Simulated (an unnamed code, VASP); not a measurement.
# Two plane-wave programs on LiW3N3

INCAR

```
SYSTEM = LiW3N3
PREC     = Accurate       ! precision mode
ENCUT    = 520            ! plane-wave cutoff, eV
EDIFF    = 1E-7           ! SCF threshold, eV
ISMEAR   = 0              ! smearing method
SIGMA    = 0.1            ! smearing width, eV
LREAL    = .FALSE.        ! projectors in reciprocal space
LASPH    = .TRUE.         ! aspherical terms in the spheres
NELM     = 150            ! most SCF steps
ALGO     = Normal         ! electronic algorithm
ISIF     = 2              ! what is computed and relaxed
LWAVE    = .FALSE.        ! write WAVECAR
LCHARG   = .TRUE.         ! write CHGCAR
ISPIN    = 2              ! spin polarisation
MAGMOM   = 0 0.15 0.15 0.15 -0.03 -0.03 -0.03 ! initial moments
LORBIT   = 11             ! projections on sites
LMAXMIX  = 4              ! l up to which the mixer works
GGA      = PE             ! functional
LELF     = .TRUE.         ! ELF
LVHAR    = .TRUE.       
NBANDS   = 43             ! bands
```

Contents of KPOINTS:

```
Automatic mesh
0
G
  4 4 4
  0 0 0
```

File POSCAR:

```
LiW3N3
1.0
    4.8731497300      0.0000000000      0.0000000000
    0.0000000000      4.8731497300      0.0000000000
    0.0000000000      0.0000000000      4.8731497300
Li W N
1 3 3
Direct
    0.0000000000      0.0000000000      0.0000000000
    0.0000000000      0.5000000000      0.5000000000
    0.5000000000      0.0000000000      0.5000000000
    0.5000000000      0.5000000000      0.0000000000
    0.5000000000      0.0000000000      0.0000000000
    0.0000000000      0.5000000000      0.0000000000
    0.0000000000      0.0000000000      0.5000000000
```

Input for the unnamed code:

```yaml
crystal:
  lattice:
    - [4.87314973, 0.0, 0.0]
    - [0.0, 4.87314973, 0.0]
    - [0.0, 0.0, 4.87314973]
  atoms:
    - { symbol: Li, position: [0.0, 0.0, 0.0] }
    - { symbol: W, position: [0.0, 0.5, 0.5] }
    - { symbol: W, position: [0.5, 0.0, 0.5] }
    - { symbol: W, position: [0.5, 0.5, 0.0] }
    - { symbol: "N", position: [0.5, 0.0, 0.0] }
    - { symbol: "N", position: [0.0, 0.5, 0.0] }
    - { symbol: "N", position: [0.0, 0.0, 0.5] }
basis:
  ecutwfc: 420
kpoints:
  mp_grid: { grid: [4, 4, 4] }
hamiltonian:
  xc: pbe
scf:
  occupations: { method: gaussian, width: 0.1 }
  lower_state_search: "off"
output:
  forces: true
  stress: true
  eigenvalues: true
  populations: true
magnetization:
  spin_polarized: true
```

Alike in both runs: task single point; functional PBE; k mesh 4 × 4 × 4; occupations gaussian, width 0.1 eV; collinear spin.

|  | VASP | unnamed code |
| --- | --- | --- |
| version | VASP 6.6.1 | unnamed code |
| potentials or method | VASP PAW PBE potentials, release 64 (Li_sv, W_sv, N) | scalar-relativistic, plane waves, PAW |
| plane-wave cutoff (eV) | 520 | 420 |
| valence electrons in the cell | 60 | 60 |

```tsv
	VASP	unnamed code	unnamed code less VASP
gap on the k mesh at the Fermi level (eV)	none	none	-
net moment per atom (μB)	0.00	0.07	+0.072
size of the moment on the site where the two differ most (μB)	0.00	0.13	+0.133
```

Site moments also hang on the region over which each program counts them. A gap of «none» marks a metal or a gap that the smearing closes. The unnamed code's warnings: no starting moments.

Neither program's run includes spin-orbit coupling. Noted on VASP's run: the cutoff is under 1.25 times that of the potentials, so the pressure is a little rough.

Cost of the runs:

|  | unnamed code | VASP |
| --- | --- | --- |
| wall time | 9.5 s | not given |
| run on | 1 thread | 1 core |
| processor | Arm Neoverse V2 | Intel Xeon 6975P-C (Granite Rapids) |
| launch command | `dft run input.yaml --threads 1 --pin off --max-ram 2048MiB --backend cpu --events-out ev --progress --plain --runs-dir out` | `mpirun -np 1 vasp_std > vasp.out` |

Each time is that of a single run on a shared host, so it is rough. A time includes anything else that the run computed. The unnamed code was a development build. These times show the scale of the cost.
